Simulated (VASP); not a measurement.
# InP (F-43m) in VASP: further runs, part 2 of 2

VASP 6.6.1. The steps go on from the part before.

### 3 Single point, PBEsol

INCAR reads:

```
ALGO = Normal ; EDIFF = 1E-6
ENCUT = 500 ; GGA = PS
GGA_COMPAT = F ; ISIF = 2
ISMEAR = 0 ; LASPH = T
LCHARG = F ; LREAL = F
LWAVE = F ; NBANDS = 16
NELM = 120 ; PREC = Accurate
SIGMA = 0.01
```

KPOINTS reads:

```
k-points
0
Gamma
  4 4 4
```

POSCAR reads:

```
InP
1.0
    0.0000000000      2.9537876370      2.9537876370
    2.9537876370      0.0000000000      2.9537876370
    2.9537876370      2.9537876370      0.0000000000
In P
1 1
Direct
    0.0000000000      0.0000000000      0.0000000000
    0.2500000000      0.2500000000      0.2500000000
```

Potentials or basis: VASP PAW PBE potentials, release 64 (In_d, P).

Command:

```
$ cat potpaw_PBE.64/In_d/POTCAR potpaw_PBE.64/P/POTCAR > POTCAR
$ mpirun -np 1 vasp_std > vasp.out
```

OUTCAR:

```text
EDIFF = 1E-6
   ENCUT = 500
   GGA = PS
   ISIF = 2
   ISMEAR = 0
   LASPH = T
   LREAL = F
   NELM = 120
   PREC = Accurate

 ion  position               nearest neighbor table
   1  0.000  0.000  0.000-   2 2.56   2 2.56   2 2.56   2 2.56
   2  0.250  0.250  0.250-   1 2.56   1 2.56   1 2.56   1 2.56

  LATTYP: Found a face centered cubic cell.
 ALAT       =     5.9075752740

  Lattice vectors:

 A1 = (   0.0000000000,   2.9537876370,   2.9537876370)
 A2 = (   2.9537876370,   0.0000000000,   2.9537876370)
 A3 = (   2.9537876370,   2.9537876370,   0.0000000000)

Analysis of symmetry for initial positions (statically):
=====================================================================
 Subroutine PRICEL returns:
 Original cell was already a primitive cell.

 Routine SETGRP: Setting up the symmetry group for a
 face centered cubic supercell.

 Subroutine GETGRP returns: Found 24 space group operations
 (whereof 24 operations were pure point group operations)
 out of a pool of 48 trial point group operations.

The static configuration has the point symmetry T_d .

Analysis of symmetry for dynamics (positions and initial velocities):
=====================================================================
 Subroutine PRICEL returns:
 Original cell was already a primitive cell.

 Routine SETGRP: Setting up the symmetry group for a
 face centered cubic supercell.

 Subroutine GETGRP returns: Found 24 space group operations
 (whereof 24 operations were pure point group operations)
 out of a pool of 48 trial point group operations.

The dynamic configuration has the point symmetry T_d .

 Subroutine INISYM returns: Found 24 space group operations
 (whereof 24 operations are pure point group operations),
 and found     1 'primitive' translations

----------------------------------------------------------------------------------------

                                     Primitive cell

  volume of cell :      51.5428

  direct lattice vectors                    reciprocal lattice vectors
     0.000000000  2.953787637  2.953787637    -0.169274187  0.169274187  0.169274187
     2.953787637  0.000000000  2.953787637     0.169274187 -0.169274187  0.169274187
     2.953787637  2.953787637  0.000000000     0.169274187  0.169274187 -0.169274187

  length of vectors
     4.177286537  4.177286537  4.177286537     0.293191492  0.293191492  0.293191492

  position of ions in fractional coordinates (direct lattice)
     0.000000000  0.000000000  0.000000000
     0.250000000  0.250000000  0.250000000

  ion indices of the primitive-cell ions
   primitive index   ion index
                 1           1
                 2           2

----------------------------------------------------------------------------------------

 KPOINTS: k-points

Automatic generation of k-mesh.
 Grid dimensions read from file:
 generate k-points for:    4    4    4

 Generating k-lattice:

  Cartesian coordinates                     Fractional coordinates (reciprocal lattice)
    -0.042318547  0.042318547  0.042318547     0.250000000  0.000000000  0.000000000
     0.042318547 -0.042318547  0.042318547     0.000000000  0.250000000  0.000000000
     0.042318547  0.042318547 -0.042318547     0.000000000  0.000000000  0.250000000

  Length of vectors
     0.073297873  0.073297873  0.073297873

  Shift w.r.t. Gamma in fractional coordinates (k-lattice)
     0.000000000  0.000000000  0.000000000

 Subroutine IBZKPT returns following result:
 ===========================================

 Found      8 irreducible k-points:

 Following reciprocal coordinates:
            Coordinates               Weight
  0.000000  0.000000  0.000000      1.000000
  0.250000  0.000000  0.000000      8.000000
  0.500000  0.000000  0.000000      4.000000
  0.250000  0.250000  0.000000      6.000000
  0.500000  0.250000  0.000000     24.000000
 -0.250000  0.250000  0.000000     12.000000
  0.500000  0.500000  0.000000      3.000000
 -0.250000  0.500000  0.250000      6.000000
   k-points           NKPTS =      8   k-points in BZ     NKDIM =      8   number of bands    NBANDS=     16
   number of dos      NEDOS =    301   number of ions     NIONS =      2
   total plane-waves  NPLWV =  27000
   dimension x,y,z NGX =    30 NGY =   30 NGZ =   30
   dimension x,y,z NGXF=    60 NGYF=   60 NGZF=   60
   ions per type =               1   1
   NGX,Y,Z   is equivalent  to a cutoff of  11.94, 11.94, 11.94 a.u.
   NGXF,Y,Z  is equivalent  to a cutoff of  23.88, 23.88, 23.88 a.u.
 SYSTEM =  unknown system
   PREC   = accura    normal or accurate (medium, high low for compatibility)
   ISTART =      0    job   : 0-new  1-cont  2-samecut
   ICHARG =      2    charge: 1-file 2-atom 10-const
   ISPIN  =      1    spin polarized calculation?
   LNONCOLLINEAR =      F non collinear calculations
   LSORBIT =      F    spin-orbit coupling
   LASPH  =      T    aspherical Exc in radial PAW
   ENCUT  =  500.0 eV  36.75 Ry    6.06 a.u.   7.62  7.62  7.62*2*pi/ulx,y,z
   NELM   =    120;   NELMIN=  2; NELMDL= -5     # of ELM steps
   EDIFF  = 0.1E-05   stopping-criterion for ELM
   LREAL  =      F    real-space projection
   EDIFFG = 0.1E-04   stopping-criterion for IOM
   NSW    =      0    number of steps for IOM
   IBRION =     -1    ionic relax: 0-MD 1-quasi-New 2-CG
   NFREE  =      0    steps in history (QN), initial steepest desc. (CG)
   ISIF   =      2    stress and relaxation
   ISYM   =      2    0-nonsym 1-usesym 2-fastsym
   POTIM  = 0.5000    time-step for ionic-motion
   TEBEG  =    0.0;   TEEND  =   0.0 temperature during run
   PSTRESS=    0.0 pullay stress
   NELECT =      18.0000    total number of electrons
   NUPDOWN=      -1.0000    fix difference up-down
   EMIN   =  10.00;   EMAX   =-10.00  energy-range for DOS
   EFERMI =   0.00;   METHOD = LEGACY
   ISMEAR =     0;   SIGMA  =   0.01  broadening in eV -4-tet -1-fermi 0-gaus
   EFERMI_NEDOS =   21; number of points for ismear=-14 and -15
   IALGO  =     38    algorithm
   IMIX   =      4    mixing-type and parameters
     AMIX     =   0.40;   BMIX     =  1.00
     AMIX_MAG =   1.60;   BMIX_MAG =  1.00
  volume/ion in A,a.u.               =      25.77       173.91
  Fermi-wavevector in a.u.,A,eV,Ry     =   1.152860  2.178589 18.083301  1.329085
  Thomas-Fermi vector in A             =   2.289508
   LORBIT       =      0    0 simple, 1 ext, 2 COOP (PROOUT), +10 PAW based schemes
   GGA     = PS    functional components
   LHFCALC =     F    Hartree Fock is set to
   AEXX    =    0.0000 exact exchange contribution
   IVDW    =     0    specifies the selected vdW correction
   LEPSILON=     F    determine dielectric tensor
   LRPA    =     F    only Hartree local field effects (RPA)
 non-spin polarized calculation
 Gauss-broadening in eV      SIGMA  =   0.01
  energy-cutoff  :      500.00
  volume of cell :       51.54
 maximum number of plane-waves:      1363
   NGX = 15   NGY = 15   NGZ = 15

 number of electron      17.9999996 magnetization

 Free energy of the ion-electron system (eV)
  ---------------------------------------------------
  ext. energy  EPLUGINS =         0.00000000
  ---------------------------------------------------
  free energy    TOTEN  =        -9.03776205 eV

  energy without entropy =       -9.03776205  energy(sigma->0) =       -9.03776205

 E-fermi :   4.9799     XC(G=0):  -9.3570

 val. band max:        4.8822542958   @ k =   0.0000   0.0000   0.0000
 cond. band min:       5.3524088433   @ k =   0.0000   0.0000   0.0000
 fundamental gap:      0.4701545476
 Fermi energy:         4.9799249862

 k-point     1 :       0.0000    0.0000    0.0000
  band No.  band energies     occupation
      1      -9.2718      2.00000
      2      -9.2718      2.00000
      3      -9.2718      2.00000
      4      -9.1311      2.00000
      5      -9.1311      2.00000
      6      -6.5108      2.00000
[... 8 lines left out ...]
     15      14.2473      0.00000
     16      14.2473      0.00000
[... 115 lines left out ...]
 k-point     8 :      -0.2500    0.5000    0.2500
  band No.  band energies     occupation
      1      -9.4101      2.00000
      2      -9.2163      2.00000
      3      -9.1822      2.00000
      4      -9.1501      2.00000
      5      -9.1170      2.00000
      6      -4.1166      2.00000
[... 8 lines left out ...]
     15      16.0562      0.00000
     16      16.6730      0.00000

------------------------ aborting loop because EDIFF is reached ----------------------------------------

  FORCE on cell =-STRESS in cart. coord.  units (eV):
  Direction    XX          YY          ZZ          XY          YZ          ZX
  --------------------------------------------------------------------------------------
  -------------------------------------------------------------------------------------
  Total       -0.2583742     -0.2583742     -0.2583742      0.0000000      0.0000000     -0.0000000
  in kB       -8.0314113     -8.0314113     -8.0314113      0.0000000      0.0000000     -0.0000000
  external PRESSURE =      -8.0314113 kB  Pullay stress =       0.0000000 kB

 VOLUME and BASIS-vectors are now :
 -----------------------------------------------------------------------------
  energy-cutoff  :      500.00
  volume of cell :       51.54
      direct lattice vectors                 reciprocal lattice vectors
     0.000000000  2.953787637  2.953787637    -0.169274187  0.169274187  0.169274187
     2.953787637  0.000000000  2.953787637     0.169274187 -0.169274187  0.169274187
     2.953787637  2.953787637  0.000000000     0.169274187  0.169274187 -0.169274187

 POSITION                                       TOTAL-FORCE (eV/Angst)
 -----------------------------------------------------------------------------------
      0.00000      0.00000      0.00000        -0.000000      0.000000      0.000000
      1.47689      1.47689      1.47689         0.000000     -0.000000     -0.000000
 -----------------------------------------------------------------------------------
    total drift:                                0.000000      0.000000     -0.000000

  FREE ENERGIE OF THE ION-ELECTRON SYSTEM (eV)
  ---------------------------------------------------
  free  energy   TOTEN  =        -9.0377620471 eV

  energy  without entropy=       -9.0377620471  energy(sigma->0) =       -9.03776205
```

It took 14 s on 1 thread of Intel Xeon 8259CL, shared host; peak memory 0.16 GiB.

What came out:

```
Free energy            : -9.0378 eV
Pressure               : -0.8 GPa
Band gap on the k mesh : 0.47 eV, direct
```

Caveat: the k points lie up to 0.46 Å⁻¹ apart; the PAW data sets were made with another functional, which shifts forces and pressure a little; spin-orbit coupling is left out, which moves the levels of the heavy elements. As with any semilocal functional, this PBEsol gap is likely too small.

### 4 Single point, r2SCAN

POSCAR is that of step 3.

INCAR.step1 reads:

```
PREC = Accurate
ENCUT = 550
ISMEAR = 0
SIGMA = 0.01
LREAL = F
LASPH = T
NELM = 120
NBANDS = 16
GGA = PE
ALGO = Normal
EDIFF = 1E-5
LWAVE = T
LCHARG = F
GGA_COMPAT = F
```

INCAR.step2 reads:

```
PREC = Accurate
ENCUT = 550
EDIFF = 1E-6
ISMEAR = 0
SIGMA = 0.01
LREAL = F
LASPH = T
NELM = 120
ALGO = Normal
ISIF = 2
LWAVE = F
LCHARG = F
METAGGA = R2SCAN
LMIXTAU = T
NBANDS = 16
ISTART = 1
GGA_COMPAT = F
```

KPOINTS reads:

```
regular mesh
0
Gamma
  4 4 4
```

Command:

```
$ cat potpaw_PBE.64/In_d/POTCAR potpaw_PBE.64/P/POTCAR > POTCAR
$ cp INCAR.step1 INCAR
$ mpirun -np 1 vasp_std > vasp.out
$ cp INCAR.step2 INCAR
$ mpirun -np 1 vasp_std > vasp.out
```

Wall time 54 s (1 thread of Intel Xeon 8259CL, shared host); peak memory 0.19 GiB.

Results (log left out):

```yaml
Free_energy: -32.1998 eV
Pressure: 0.1 GPa
Band_gap_on_the_k_mesh: 1.02 eV, direct
```

Levels at points of the mesh, in eV from the valence-band top:
| k point | band 7 | band 8 | band 9 | band 10 | band 11 | band 12 |
| --- | --- | --- | --- | --- | --- | --- |
| (0.00, 0.00, 0.00) | 0.00 | 0.00 | 0.00 | 1.02 | 4.42 | 4.42 |
| (0.50, 0.00, 0.00) | -5.77 | -0.98 | -0.98 | 1.78 | 5.13 | 5.13 |
| (0.50, 0.50, 0.00) | -5.79 | -2.34 | -2.34 | 2.01 | 2.53 | 9.72 |

Caveat: the k points lie up to 0.46 Å⁻¹ apart; the PAW data sets were made with another functional, which shifts forces and pressure a little; spin-orbit coupling is left out, which moves the levels of the heavy elements. r2SCAN opens gaps a little over a GGA but as a rule still falls short of measured ones.

### 5 Single point, PBE

INCAR reads:

```
  ALGO = Normal
  EDIFF = 1E-6
  ENCUT = 500
  GGA = PE
  GGA_COMPAT = F
  ISIF = 2
  ISMEAR = 0
  LASPH = T
  LCHARG = T
  LELF = T
  LREAL = F
  LVHAR = T
  LWAVE = F
  NBANDS = 16
  NELM = 120
  PREC = Accurate
  SIGMA = 0.01
```

KPOINTS reads:

```
k-points
0
Gamma
  8 8 8
```

POSCAR is that of step 4.

Potentials or basis: VASP PAW PBE potentials, release 64 (In_d, P).

Command:

```
$ cat potpaw_PBE.64/In_d/POTCAR potpaw_PBE.64/P/POTCAR > POTCAR
$ mpirun -np 1 vasp_std > vasp.out
```

OUTCAR:

```text
EDIFF = 1E-6
   ENCUT = 500
   GGA = PE
   ISIF = 2
   ISMEAR = 0
   LASPH = T
   LREAL = F
   NELM = 120
   PREC = Accurate

 ion  position               nearest neighbor table
   1  0.000  0.000  0.000-   2 2.56   2 2.56   2 2.56   2 2.56
   2  0.250  0.250  0.250-   1 2.56   1 2.56   1 2.56   1 2.56

  LATTYP: Found a face centered cubic cell.
 ALAT       =     5.9075752740

  Lattice vectors:

 A1 = (   0.0000000000,   2.9537876370,   2.9537876370)
 A2 = (   2.9537876370,   0.0000000000,   2.9537876370)
 A3 = (   2.9537876370,   2.9537876370,   0.0000000000)

Analysis of symmetry for initial positions (statically):
=====================================================================
 Subroutine PRICEL returns:
 Original cell was already a primitive cell.

 Routine SETGRP: Setting up the symmetry group for a
 face centered cubic supercell.

 Subroutine GETGRP returns: Found 24 space group operations
 (whereof 24 operations were pure point group operations)
 out of a pool of 48 trial point group operations.

The static configuration has the point symmetry T_d .

Analysis of symmetry for dynamics (positions and initial velocities):
=====================================================================
 Subroutine PRICEL returns:
 Original cell was already a primitive cell.

 Routine SETGRP: Setting up the symmetry group for a
 face centered cubic supercell.

 Subroutine GETGRP returns: Found 24 space group operations
 (whereof 24 operations were pure point group operations)
 out of a pool of 48 trial point group operations.

The dynamic configuration has the point symmetry T_d .

 Subroutine INISYM returns: Found 24 space group operations
 (whereof 24 operations are pure point group operations),
 and found     1 'primitive' translations
[... 103 lines left out ...]
   POTIM  = 0.5000    time-step for ionic-motion
   TEBEG  =    0.0;   TEEND  =   0.0 temperature during run
   PSTRESS=    0.0 pullay stress
   NELECT =      18.0000    total number of electrons
   NUPDOWN=      -1.0000    fix difference up-down
   EMIN   =  10.00;   EMAX   =-10.00  energy-range for DOS
   EFERMI =   0.00;   METHOD = LEGACY
   ISMEAR =     0;   SIGMA  =   0.01  broadening in eV -4-tet -1-fermi 0-gaus
   EFERMI_NEDOS =   21; number of points for ismear=-14 and -15
   IALGO  =     38    algorithm
   IMIX   =      4    mixing-type and parameters
     AMIX     =   0.40;   BMIX     =  1.00
     AMIX_MAG =   1.60;   BMIX_MAG =  1.00
  volume/ion in A,a.u.               =      25.77       173.91
  Fermi-wavevector in a.u.,A,eV,Ry     =   1.152860  2.178589 18.083301  1.329085
  Thomas-Fermi vector in A             =   2.289508
   LORBIT       =      0    0 simple, 1 ext, 2 COOP (PROOUT), +10 PAW based schemes
   GGA     = PE    functional components
   LHFCALC =     F    Hartree Fock is set to
   AEXX    =    0.0000 exact exchange contribution
   IVDW    =     0    specifies the selected vdW correction
   LEPSILON=     F    determine dielectric tensor
   LRPA    =     F    only Hartree local field effects (RPA)
 non-spin polarized calculation
 Gauss-broadening in eV      SIGMA  =   0.01
  energy-cutoff  :      500.00
  volume of cell :       51.54
 maximum number of plane-waves:      1363
   NGX = 15   NGY = 15   NGZ = 15

 number of electron      17.9999996 magnetization

 Free energy of the ion-electron system (eV)
  ---------------------------------------------------
  ext. energy  EPLUGINS =         0.00000000
  ---------------------------------------------------
  free energy    TOTEN  =        -8.39942148 eV

  energy without entropy =       -8.39942148  energy(sigma->0) =       -8.39942148

 E-fermi :   4.9812     XC(G=0):  -9.1781

 val. band max:        4.9323952352   @ k =   0.0000   0.0000   0.0000
 cond. band min:       5.5147415913   @ k =   0.0000   0.0000   0.0000
 fundamental gap:      0.5823463561
 Fermi energy:         4.9812127444

 k-point     1 :       0.0000    0.0000    0.0000
  band No.  band energies     occupation
      1      -9.2084      2.00000
      2      -9.2084      2.00000
      3      -9.2084      2.00000
      4      -9.0679      2.00000
      5      -9.0679      2.00000
      6      -6.4248      2.00000
[... 433 lines left out ...]
      3      -9.1451      2.00000
      4      -9.0726      2.00000
      5      -9.0558      2.00000
      6      -4.4737      2.00000
[... 8 lines left out ...]
     15      15.5769      0.00000
     16      16.1722      0.00000

 [... further k-points ...]
[... 5 lines left out ...]
  --------------------------------------------------------------------------------------
  -------------------------------------------------------------------------------------
  Total        0.5142064      0.5142064      0.5142064      0.0000000     -0.0000000      0.0000000
  in kB       15.9838083     15.9838083     15.9838083      0.0000000     -0.0000000      0.0000000
  external PRESSURE =      15.9838083 kB  Pullay stress =       0.0000000 kB

 VOLUME and BASIS-vectors are now :
 -----------------------------------------------------------------------------
  energy-cutoff  :      500.00
  volume of cell :       51.54
      direct lattice vectors                 reciprocal lattice vectors
     0.000000000  2.953787637  2.953787637    -0.169274187  0.169274187  0.169274187
     2.953787637  0.000000000  2.953787637     0.169274187 -0.169274187  0.169274187
     2.953787637  2.953787637  0.000000000     0.169274187  0.169274187 -0.169274187

 POSITION                                       TOTAL-FORCE (eV/Angst)
 -----------------------------------------------------------------------------------
      0.00000      0.00000      0.00000        -0.000000     -0.000000     -0.000000
      1.47689      1.47689      1.47689         0.000000      0.000000      0.000000
 -----------------------------------------------------------------------------------
    total drift:                                0.000000      0.000000     -0.000000

  FREE ENERGIE OF THE ION-ELECTRON SYSTEM (eV)
  ---------------------------------------------------
  free  energy   TOTEN  =        -8.3994214833 eV

  energy  without entropy=       -8.3994214833  energy(sigma->0) =       -8.39942148
```

stdout:

```text
POSCAR found type information on POSCAR InP
 POSCAR found :  2 types and       2 ions
 scaLAPACK will be used
 LDA part: xc-table for (Slater+PW92), standard interpolation
 POSCAR, INCAR and KPOINTS ok, starting setup
 FFT: planning ... GRIDC
 FFT: planning ... GRID_SOFT
 FFT: planning ... GRID
 WAVECAR not read
 entering main loop
```

Wall time 40 s (1 thread of Intel Xeon 8259CL, shared host); peak memory 0.17 GiB.

What came out:

- Free energy: -8.3994 eV
- Pressure: 1.6 GPa
- Band gap on the k mesh: 0.58 eV, direct

Caveat: spin-orbit coupling is left out, which moves the levels of the heavy elements.

### 6 Overview

| level | k mesh | cutoff (eV) | gap on the mesh (eV) | pressure (GPa) |
| --- | --- | --- | --- | --- |
| PBEsol | 2 × 2 × 2 | 500 | 0.37 | 2.9 |
| PBEsol | 4 × 4 × 4 | 500 | 0.47 | -0.8 |
| r2SCAN | 4 × 4 × 4 | 550 | 1.02 | 0.1 |
| PBE | 8 × 8 × 8 | 500 | 0.58 | 1.6 |

Alike in all rows: task single point; potentials or basis VASP PAW PBE potentials, release 64 (In_d, P); no spin polarisation; cell as given; smearing gaussian 0.01 eV.

Caveats: some runs use coarse meshes; spin-orbit coupling is left out, which moves the levels of the heavy elements; the PAW data sets were made with another functional, which shifts forces and pressure a little (some runs).

Total energies depend on the potentials used, so only differences within one code and one set of settings carry meaning.
